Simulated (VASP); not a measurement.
Write the native input for VASP 6.6.1 that does the following.

```
Task                   : single point
Functional             : PBE
Potentials or basis    : VASP PAW PBE potentials, release 64 (Cr_pv)
Cutoff                 : 520 eV
k mesh                 : 24 × 24 × 24
Occupations            : gaussian, width 0.15 eV
Spin                   : no spin polarisation
Dipole correction      : no
Further INCAR settings : ALGO = Fast; EDIFF = 1e-06; NBANDS = 12
```

The structure of Cr lies in POSCAR:

```
Cr
1.0
   -1.3698525000      1.4419500000      1.4419500000
    1.3698525000     -1.4419500000      1.4419500000
    1.3698525000      1.4419500000     -1.4419500000
Cr
1
Direct
    0.0000000000      0.0000000000      0.0000000000
```

This cell differs from its parent crystal: strain -0.0500 x Voigt [1, 0, 0, 0, 0, 0].

These files were run (other wordings do the same):

INCAR

```
ALGO = Fast
EDIFF = 1E-6
ENCUT = 520
GGA = PE
ISIF = 2
ISMEAR = 0
LASPH = True
LCHARG = False
LREAL = False
LWAVE = False
NBANDS = 12
NELM = 100
PREC = Accurate
SIGMA = 0.15
```

KPOINTS

```
k-points
0
Gamma
  24 24 24
```

Potentials or basis: VASP PAW PBE potentials, release 64 (Cr_pv).

Run with:

```bash
$ cat potpaw_PBE.64/Cr_pv/POTCAR > POTCAR
$ mpirun -np 1 vasp_std > vasp.out
```

Results of the run:

```
Pressure               : 3.9 GPa
Band gap on the k mesh : zero (bands 6 and 7 overlap by 3.31 eV)
```

Caveat: the cell differs from its parent crystal (strain -0.0500 x Voigt [1, 0, 0, 0, 0, 0]); the stress differs along the axes, from -2 to 17 GPa; the run has no spin polarisation.

It took 46 s on 1 thread of AMD EPYC 9R45 (Zen 5), on a shared host, peak memory 0.21 GiB.
